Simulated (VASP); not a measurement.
Hf6GeO16 (a cell with a defect): single point with PBE

Hf6GeO16 (a cell with a defect):

```
Hf Ge O
1.0
     0.00000    5.06970    5.10173
     5.29432    0.00000    5.10173
     5.29432    5.06970    0.00000
Hf Ge O
6 1 16
Direct
  0.25249 0.02966 0.00228
  0.79149 0.98308 0.47164
  0.23733 0.04572 0.46918
  0.73285 0.53539 0.00242
  0.24087 0.49844 0.45960
  0.76804 0.99075 0.95356
  0.35439 0.54222 0.89133
  0.98393 0.27212 0.10737
  0.51695 0.84144 0.55595
  0.35329 0.41727 0.73471
  0.90311 0.94004 0.17042
  0.17086 0.38796 0.30422
  0.59302 0.93468 0.81420
  0.36705 0.67358 0.08212
  0.88524 0.11343 0.59962
  0.16335 0.84699 0.38067
  0.63109 0.35722 0.92229
  0.41941 0.07407 0.13531
  0.91409 0.61555 0.67045
  0.17922 0.17739 0.70765
  0.73151 0.68328 0.15903
  0.11743 0.78535 0.83052
  0.56405 0.29236 0.36704
```

```json
{"Program": "VASP 6.6.1", "Task": "single point", "Functional": "PBE", "Potentials or basis": "VASP PAW PBE potentials, release 64 (Hf_pv, Ge_d, O)", "Cutoff": "520 eV", "k mesh": "1 × 1 × 1", "Occupations": "fermi-dirac, width 0.01 eV", "Spin": "no spin polarisation"}
```

| Quantity | Value |
| --- | --- |
| Largest force | 0.160 eV/Å |

Forces on the atoms (eV/Å):
```
Hf   0.018  0.050  0.041
Hf   0.019  0.026  0.041
Hf   0.028 -0.039 -0.009
Hf   0.007  0.002 -0.011
Hf  -0.037  0.005 -0.046
Hf  -0.059  0.008 -0.085
Ge   0.013 -0.007 -0.010
O   -0.069 -0.049 -0.029
O    0.057 -0.100  0.028
O   -0.066 -0.090 -0.036
O    0.053 -0.046 -0.012
O    0.038  0.140 -0.009
O    0.032  0.011  0.022
O    0.083  0.075  0.079
O   -0.074  0.076 -0.058
O   -0.006 -0.028 -0.024
O   -0.002  0.099  0.039
O   -0.036  0.010 -0.060
O    0.024  0.015  0.041
O   -0.027  0.047  0.035
O   -0.089 -0.118  0.062
O    0.078 -0.097  0.025
O    0.016  0.011 -0.025
```

Levels at points of the mesh, in eV from the Fermi level:
```tsv
k point	band 83	band 84	band 85	band 86	band 87	band 88	band 89	band 90	band 91	band 92
(0.00, 0.00, 0.00)	-0.87	-0.78	-0.65	-0.45	-0.36	2.54	4.05	4.08	4.42	4.60
```

Wall time 88 s on 1 thread of Intel Xeon 8481C, with other jobs on the host, peak memory 0.41 GiB.

Caveat: the k points lie up to 1.06 Å⁻¹ apart, too coarse for converged energies, forces and pressures; the cell carries a net charge on a neutralising background, which shifts energy and pressure; the cell is charged against a uniform background, so pressure and absolute levels hang on convention; spin-orbit coupling is left out, which moves the levels of the heavy elements.
